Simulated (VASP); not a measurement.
# Si (P6/mmm) in VASP: a series of runs

Runs on Si. Level: LDA. Tasks: single point.

Everything below comes from runs of VASP 6.6.1. Logs are shortened: lines on timing, memory, paths and dates and some standing lists are left out, and cuts for length are marked.

## 1. The cell of the first run

Symmetry: P6/mmm, No. 191, hexagonal system. Conventional cell: a = 2.608 Å, b = 2.608 Å, c = 10.883 Å, α = 90.00°, β = 90.00°, γ = 120.00°. Within 3.3 Å of Si (site symmetry 6mm) lie 7 Si at 2.47 to 2.61 Å. Within 3.3 Å of Si (site symmetry 6mm) lie 8 Si at 2.47 to 2.61 Å.

This isn't the form of Si at room conditions, which is diamond.

## 2. Single point, LDA (the distance across one plane changed)

The input, INCAR:

```
ALGO = Normal
EDIFF = 1E-6
ENCUT = 520
GGA = CA
ISIF = 2
ISMEAR = 0
LASPH = T
LCHARG = F
LREAL = F
LWAVE = F
NBANDS = 16
NELM = 60
PREC = Accurate
SIGMA = 0.15
```

The input, KPOINTS:

```
k-points
0
Gamma
  26 26 6
```

The input, POSCAR:

```
Si
1.0
   -2.6084914272      0.0000000000      0.0000000000
   -1.3042457136     -2.2590198415      0.0000000000
    0.0000000000      0.0000000000     10.8830448238
Si
4
Direct
    0.0000000000      0.0000000000      0.7945997063
    0.0000000000      0.0000000000      0.1135142438
    0.0000000000      0.0000000000      0.3405427313
    0.0000000000      0.0000000000      0.5675712188
```

Potentials or basis: VASP PAW LDA potentials, release 64 (Si).

Run with:

```bash
$ cat potpaw_LDA.64/Si/POTCAR > POTCAR
$ mpirun -np 1 vasp_std > vasp.out
```

OUTCAR:

```text
EDIFF = 1E-6
   ENCUT = 520
   GGA = CA
   ISIF = 2
   ISMEAR = 0
   LASPH = T
   LREAL = F
   NELM = 60
   PREC = Accurate

 ion  position               nearest neighbor table
   1  0.000  0.000  0.795-   4 2.47
   2  0.000  0.000  0.114-   3 2.47
   3  0.000  0.000  0.341-   2 2.47   4 2.47
   4  0.000  0.000  0.568-   1 2.47   3 2.47

  LATTYP: Found a hexagonal cell.
 ALAT       =     2.6084914272
 C/A-ratio  =     4.1721604719

  Lattice vectors:

 A1 = (   1.3042457136,   2.2590198415,   0.0000000000)
 A2 = (  -2.6084914272,   0.0000000000,   0.0000000000)
 A3 = (   0.0000000000,   0.0000000000,  10.8830448238)

Analysis of symmetry for initial positions (statically):
=====================================================================
 Subroutine PRICEL returns:
 Original cell was already a primitive cell.

 Routine SETGRP: Setting up the symmetry group for a
 hexagonal supercell.

 Subroutine GETGRP returns: Found 24 space group operations
 (whereof 12 operations were pure point group operations)
 out of a pool of 24 trial point group operations.

The static configuration has the point symmetry C_6v.
 The point group associated with its full space group is D_6h.

Analysis of symmetry for dynamics (positions and initial velocities):
=====================================================================
 Subroutine PRICEL returns:
 Original cell was already a primitive cell.

 Routine SETGRP: Setting up the symmetry group for a
 hexagonal supercell.

 Subroutine GETGRP returns: Found 24 space group operations
 (whereof 12 operations were pure point group operations)
 out of a pool of 24 trial point group operations.

The dynamic configuration has the point symmetry C_6v.
 The point group associated with its full space group is D_6h.

 Subroutine INISYM returns: Found 24 space group operations
 (whereof 12 operations are pure point group operations),
 and found     1 'primitive' translations

----------------------------------------------------------------------------------------

                                     Primitive cell

  volume of cell :      64.1298

  direct lattice vectors                    reciprocal lattice vectors
    -2.608491427  0.000000000  0.000000000    -0.383363345  0.221334931  0.000000000
    -1.304245714 -2.259019841  0.000000000     0.000000000 -0.442669861  0.000000000
     0.000000000  0.000000000 10.883044824     0.000000000  0.000000000  0.091886050

  length of vectors
     2.608491427  2.608491427 10.883044824     0.442669861  0.442669861  0.091886050

  position of ions in fractional coordinates (direct lattice)
     0.000000000  0.000000000  0.794599706
     0.000000000  0.000000000  0.113514244
     0.000000000  0.000000000  0.340542731
     0.000000000  0.000000000  0.567571219

  ion indices of the primitive-cell ions
   primitive index   ion index
                 1           1
                 2           2
                 3           3
                 4           4

----------------------------------------------------------------------------------------

 KPOINTS: k-points

Automatic generation of k-mesh.
 Grid dimensions read from file:
 generate k-points for:   26   26    6

 Generating k-lattice:

  Cartesian coordinates                     Fractional coordinates (reciprocal lattice)
    -0.014744744  0.008512882  0.000000000     0.038461538  0.000000000  0.000000000
     0.000000000 -0.017025764  0.000000000     0.000000000  0.038461538  0.000000000
     0.000000000  0.000000000  0.015314342     0.000000000  0.000000000  0.166666667

  Length of vectors
     0.017025764  0.017025764  0.015314342

  Shift w.r.t. Gamma in fractional coordinates (k-lattice)
     0.000000000  0.000000000  0.000000000

 Subroutine IBZKPT returns following result:
 ===========================================

 Found    280 irreducible k-points:

 Following reciprocal coordinates:
            Coordinates               Weight
  0.000000  0.000000  0.000000      1.000000
  0.038462  0.000000  0.000000      6.000000
  0.076923  0.000000  0.000000      6.000000
  0.115385  0.000000  0.000000      6.000000
  0.153846  0.000000  0.000000      6.000000
  0.192308  0.000000  0.000000      6.000000
[... 16 lines left out ...]
  0.384615  0.038462  0.000000     12.000000
  0.423077  0.038462  0.000000     12.000000
 [... further k-points ...]
   k-points           NKPTS =    280   k-points in BZ     NKDIM =    280   number of bands    NBANDS=     16
   number of dos      NEDOS =    301   number of ions     NIONS =      4
   total plane-waves  NPLWV =  33600
   dimension x,y,z NGX =    20 NGY =   20 NGZ =   84
   dimension x,y,z NGXF=    40 NGYF=   40 NGZF=  168
   ions per type =               4
   NGX,Y,Z   is equivalent  to a cutoff of  12.75, 12.75, 12.83 a.u.
   NGXF,Y,Z  is equivalent  to a cutoff of  25.49, 25.49, 25.66 a.u.
 SYSTEM =  unknown system
   PREC   = accura    normal or accurate (medium, high low for compatibility)
   ISTART =      0    job   : 0-new  1-cont  2-samecut
   ICHARG =      2    charge: 1-file 2-atom 10-const
   ISPIN  =      1    spin polarized calculation?
   LNONCOLLINEAR =      F non collinear calculations
   LSORBIT =      F    spin-orbit coupling
   LASPH  =      T    aspherical Exc in radial PAW
   ENCUT  =  520.0 eV  38.22 Ry    6.18 a.u.   4.85  4.85 20.24*2*pi/ulx,y,z
   NELM   =     60;   NELMIN=  2; NELMDL= -5     # of ELM steps
   EDIFF  = 0.1E-05   stopping-criterion for ELM
   LREAL  =      F    real-space projection
   EDIFFG = 0.1E-04   stopping-criterion for IOM
   NSW    =      0    number of steps for IOM
   IBRION =     -1    ionic relax: 0-MD 1-quasi-New 2-CG
   NFREE  =      0    steps in history (QN), initial steepest desc. (CG)
   ISIF   =      2    stress and relaxation
   ISYM   =      2    0-nonsym 1-usesym 2-fastsym
   POTIM  = 0.5000    time-step for ionic-motion
   TEBEG  =    0.0;   TEEND  =   0.0 temperature during run
   PSTRESS=    0.0 pullay stress
   NELECT =      16.0000    total number of electrons
   NUPDOWN=      -1.0000    fix difference up-down
   EMIN   =  10.00;   EMAX   =-10.00  energy-range for DOS
   EFERMI =   0.00;   METHOD = LEGACY
   ISMEAR =     0;   SIGMA  =   0.15  broadening in eV -4-tet -1-fermi 0-gaus
   EFERMI_NEDOS =   21; number of points for ismear=-14 and -15
   IALGO  =     38    algorithm
   IMIX   =      4    mixing-type and parameters
     AMIX     =   0.40;   BMIX     =  1.00
     AMIX_MAG =   1.60;   BMIX_MAG =  1.00
  volume/ion in A,a.u.               =      16.03       108.19
  Fermi-wavevector in a.u.,A,eV,Ry     =   1.030611  1.947573 14.451557  1.062159
  Thomas-Fermi vector in A             =   2.164718
   LORBIT       =      0    0 simple, 1 ext, 2 COOP (PROOUT), +10 PAW based schemes
   GGA     = CA    functional components
   LHFCALC =     F    Hartree Fock is set to
   AEXX    =    0.0000 exact exchange contribution
   IVDW    =     0    specifies the selected vdW correction
   LEPSILON=     F    determine dielectric tensor
   LRPA    =     F    only Hartree local field effects (RPA)
 non-spin polarized calculation
 Gauss-broadening in eV      SIGMA  =   0.15
  energy-cutoff  :      520.00
  volume of cell :       64.13
 maximum number of plane-waves:      1756
   NGX =  9   NGY =  9   NGZ = 41

 number of electron      16.0000000 magnetization

 Free energy of the ion-electron system (eV)
  ---------------------------------------------------
  ext. energy  EPLUGINS =         0.00000000
  ---------------------------------------------------
  free energy    TOTEN  =       -22.37610602 eV

  energy without entropy =      -22.35913674  energy(sigma->0) =      -22.36762138

 E-fermi :   8.4467     XC(G=0): -10.7057

 val. band max:        8.4407909529   @ k =   0.4615   0.1154   0.0000
 cond. band min:       8.4555155042   @ k =   0.3077   0.0000   0.3333
 fundamental gap:      0.0147245513
 Fermi energy:         8.4467107194

 k-point     1 :       0.0000    0.0000    0.0000
  band No.  band energies     occupation
      1      -5.3999      2.00000
      2      -4.4560      2.00000
      3      -3.3744      2.00000
      4      -1.3962      2.00000
      5       1.9130      2.00000
      6       5.7933      2.00000
[... 8 lines left out ...]
     15      20.7182      0.00000
     16      21.0442      0.00000

 k-point     2 :       0.0385    0.0000    0.0000
  band No.  band energies     occupation
      1      -5.3581      2.00000
      2      -4.4144      2.00000
      3      -3.3328      2.00000
      4      -1.3546      2.00000
      5       1.9523      2.00000
      6       5.8305      2.00000
[... 8 lines left out ...]
     15      20.3522      0.00000
     16      21.0340      0.00000

 k-point     3 :       0.0769    0.0000    0.0000
  band No.  band energies     occupation
      1      -5.2326      2.00000
      2      -4.2894      2.00000
      3      -3.2079      2.00000
      4      -1.2301      2.00000
      5       2.0700      2.00000
      6       5.9419      2.00000
[... 8 lines left out ...]
     15      19.6870      0.00000
     16      20.1686      0.00000

 k-point     4 :       0.1154    0.0000    0.0000
  band No.  band energies     occupation
      1      -5.0238      2.00000
      2      -4.0814      2.00000
      3      -3.0000      2.00000
      4      -1.0228      2.00000
      5       2.2659      2.00000
      6       6.1261      2.00000
[... 8 lines left out ...]
     15      18.7476      0.00000
     16      19.0057      0.00000
[... 324 lines left out ...]
 k-point    22 :       0.3462    0.0385    0.0000
  band No.  band energies     occupation
      1      -2.3754      2.00000
      2      -1.4436      2.00000
      3      -0.3647      2.00000
      4       1.5969      2.00000
      5       4.6999      2.00000
      6       6.9761      2.00000
[... 8 lines left out ...]
     15      15.7172      0.00000
     16      16.2270      0.00000

 k-point    23 :       0.3846    0.0385    0.0000
  band No.  band energies     occupation
      1      -1.6397      2.00000
      2      -0.7111      2.00000
      3       0.3672      2.00000
      4       2.3213      2.00000
      5       5.3108      2.00000
      6       5.6939      2.00000
[... 8 lines left out ...]
     15      15.4220      0.00000
     16      16.3459      0.00000

 k-point    24 :       0.4231    0.0385    0.0000
  band No.  band energies     occupation
      1      -0.8288      2.00000
      2       0.0965      2.00000
      3       1.1747      2.00000
      4       3.1175      2.00000
      5       4.4312      2.00000
      6       5.2618      2.00000
[... 8 lines left out ...]
     15      15.2076      0.00000
     16      15.6312      0.00000

 [... further k-points ...]
[... 5 lines left out ...]
  --------------------------------------------------------------------------------------
  -------------------------------------------------------------------------------------
  Total       -0.4223970     -0.4223970     -2.4638230      0.0000000     -0.0000000      0.0000000
  in kB      -10.5528934    -10.5528934    -61.5545582      0.0000000     -0.0000000      0.0000000
  external PRESSURE =     -27.5534483 kB  Pullay stress =       0.0000000 kB

 VOLUME and BASIS-vectors are now :
 -----------------------------------------------------------------------------
  energy-cutoff  :      520.00
  volume of cell :       64.13
      direct lattice vectors                 reciprocal lattice vectors
    -2.608491427  0.000000000  0.000000000    -0.383363345  0.221334931  0.000000000
    -1.304245714 -2.259019841  0.000000000     0.000000000 -0.442669861  0.000000000
     0.000000000  0.000000000 10.883044824     0.000000000  0.000000000  0.091886050

 POSITION                                       TOTAL-FORCE (eV/Angst)
 -----------------------------------------------------------------------------------
      0.00000      0.00000      8.64766        -0.000000     -0.000000      0.316212
      0.00000      0.00000      1.23538        -0.000000      0.000000     -0.316212
      0.00000      0.00000      3.70614         0.000000      0.000000     -0.049611
      0.00000      0.00000      6.17690         0.000000     -0.000000      0.049611
 -----------------------------------------------------------------------------------
    total drift:                                0.000000      0.000000      0.000008

  FREE ENERGIE OF THE ION-ELECTRON SYSTEM (eV)
  ---------------------------------------------------
  free  energy   TOTEN  =       -22.3761060237 eV

  energy  without entropy=      -22.3591367428  energy(sigma->0) =      -22.36762138
```

Wall time 2.9 min (1 thread of AMD EPYC 9R14 (Zen 4), shared host); peak memory 0.27 GiB.

What came out:

```yaml
Free_energy: -22.3761 eV
Pressure: -2.8 GPa
Largest_force: 0.316 eV/Å
Band_gap_on_the_k_mesh: zero (bands 8 and 9 overlap by 7.60 eV)
```

Forces in eV/Å, atoms in the order of the input:
```
Si   0.000  0.000  0.316
Si   0.000  0.000 -0.316
Si   0.000  0.000 -0.050
Si   0.000  0.000  0.050
```

Stress tensor (GPa, compression positive):
```
-1.06  0.00  0.00
 0.00 -1.06  0.00
 0.00  0.00 -6.16
```

Levels at points of the mesh, in eV from the Fermi level:
| k point | band 6 | band 7 | band 8 | band 9 | band 10 | band 11 |
| --- | --- | --- | --- | --- | --- | --- |
| (0.00, 0.00, 0.00) | -2.65 | -1.33 | 5.12 | 6.12 | 10.69 | 10.69 |
| (0.50, 0.00, 0.00) | -4.81 | -3.36 | -2.63 | -1.11 | 2.00 | 2.80 |
| (0.00, 0.00, 0.50) | -4.36 | 1.00 | 2.23 | 9.23 | 10.52 | 10.71 |
| (0.50, 0.00, 0.50) | -4.52 | -3.60 | -3.26 | -0.13 | 1.51 | 2.73 |

Caveat: the cell differs from its parent crystal (the distance across one plane changed); the stress differs along the axes, from -6 to -1 GPa.

## 3. Single point, LDA (the distance across one plane changed)

The input, INCAR:

```
SYSTEM = Si
  ALGO = Normal
  EDIFF = 1E-6
  ENCUT = 520
  GGA = CA
  ISIF = 2
  ISMEAR = 0
  LASPH = .TRUE.
  LCHARG = .FALSE.
  LREAL = .FALSE.
  LWAVE = .FALSE.
  NBANDS = 16
  NELM = 60
  PREC = Accurate
  SIGMA = 0.15
```

The input, KPOINTS:

```
k-points
0
G
  26 26 6
  0 0 0
```

The input, POSCAR:

```
Si
1.0
   -2.6084914272      0.0000000000      0.0000000000
   -1.3042457136     -2.2590198415      0.0000000000
    0.0000000000      0.0000000000     11.3830448238
Si
4
Direct
    0.0000000000      0.0000000000      0.7596969312
    0.0000000000      0.0000000000      0.1085281330
    0.0000000000      0.0000000000      0.3255843991
    0.0000000000      0.0000000000      0.5426406652
```

Potentials or basis: VASP PAW LDA potentials, release 64 (Si).

Run with:

```bash
$ cat potpaw_LDA.64/Si/POTCAR > POTCAR
$ mpirun -np 1 vasp_std > vasp.out
```

It took 3.3 min on 1 thread of AMD EPYC 9R14 (Zen 4), shared host; peak memory 0.28 GiB.

It converged, with:

```
Free energy            : -22.2035 eV
Pressure               : -2.4 GPa
Largest force          : 0.095 eV/Å
Band gap on the k mesh : zero (bands 8 and 9 overlap by 6.85 eV)
```

Forces on the atoms (eV/Å):
```
Si   0.000  0.000  0.095
Si   0.000  0.000 -0.095
Si   0.000  0.000 -0.066
Si   0.000  0.000  0.066
```

Stress tensor (GPa, compression positive):
```
-1.26  0.00  0.00
 0.00 -1.26  0.00
 0.00  0.00 -4.80
```

Levels at points of the mesh, in eV from the Fermi level:
```
           k point  band 4  band 5  band 6  band 7  band 8  band 9  band 10  band 11  band 12  band 13
(0.00, 0.00, 0.00)   -9.95   -6.32   -3.03   -1.23    4.39    5.42    10.70    10.70    11.35    11.35
(0.50, 0.00, 0.00)   -5.75   -5.00   -4.72   -3.43   -2.78   -0.85     2.17     2.49     4.49     5.13
(0.00, 0.00, 0.50)  -10.13   -5.85   -4.08    0.44    1.98    8.42     9.25    10.70    10.70    11.32
(0.50, 0.00, 0.50)   -5.82   -4.86   -4.60   -3.53   -3.06   -0.37     1.76     2.58     4.00     5.37
```

Caveat: the cell differs from its parent crystal (the distance across one plane changed).
